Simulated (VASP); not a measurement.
Crystal: Tm2GeF2.

```xyz
10
Lattice="-3.5965 3.5965 4.2526 3.5965 -3.5965 4.2526 3.5965 3.5965 -4.2526" Properties=species:S:1:pos:R:3 pbc="T T T"
Tm    1.9256   -1.6709    4.2526
Tm    1.6709    5.2673    0.0000
Tm    1.9256    1.6709    0.0000
Tm    1.6709    1.9256    4.2526
Ge    3.5965    0.0000    0.0000
Ge    0.0000    3.5965    0.0000
F     0.0000    0.0000    4.2526
F     0.0000    0.0000    0.0000
F     0.0000    0.0000    2.1263
F     0.0000    0.0000    6.3788
```

The cell was generated, and may not be a known phase.

- Program: VASP 6.6.1
- Task: relaxation of cell and atoms
- Functional: PBE
- Potentials or basis: VASP PAW PBE potentials, release 64 (Tm_3, Ge_d, F), 4f in core
- Cutoff: 600 eV
- k mesh: 3 × 3 × 3
- Occupations: gaussian, width 0.15 eV
- Spin: no spin polarisation

At the start: pressure 8.3 GPa; volume 22.00 Å³/atom.

Problem. Where does the relaxation end?

Solution. Over 8 steps the energy falls by 262.1 meV/atom and the volume is 26.12 Å³/atom (+18.7 %); space group I4/mcm (No. 140, to 0.1 Å) before, P4/mmm (No. 123, to 0.1 Å).

The path:
```tsv
step	energy change (eV)	largest force (eV/Å)	pressure (GPa)	volume (Å³)
1	0.0000	4.1945	8.32	220.02
2	-2.1777	0.3532	-2.08	258.31
3	-2.2008	0.0301	-1.51	254.11
4	-2.5424	0.5911	1.54	250.92
5	-2.5508	0.5032	1.09	251.38
6	-2.6117	0.0856	0.43	257.05
7	-2.6185	0.1101	0.15	259.83
8	-2.6208	0.0315	-0.01	261.21
```

Final structure:
```
Tm Ge F
1.0
    -3.65005    3.65005    4.90153
     3.65005   -3.65005    4.90153
     3.65005    3.65005   -4.90153
Tm Ge F
4 2 4
Direct
  0.25016 0.75016 0.00031
  0.74984 0.24984 0.99969
  0.24984 0.25016 0.50000
  0.75016 0.74984 0.50000
  0.00000 0.50000 0.50000
  0.50000 0.00000 0.50000
  0.50000 0.50000 0.00000
  0.00000 0.00000 0.00000
  0.25000 0.25000 0.00000
  0.75000 0.75000 0.00000
```

Caveat: the k points lie up to 0.36 Å⁻¹ apart in the final cell; the volume moved by over 15 % at a fixed basis, so the end points are rough; the run has no spin polarisation.

Cost: the PBE cell relaxation behind this (10 atoms in its input) took 10 min of wall time on one MPI rank of AMD EPYC 9R45 (Zen 5). Command: `mpirun -np 1 vasp_std > vasp.out`. The host was shared with other jobs, which can slow a run.
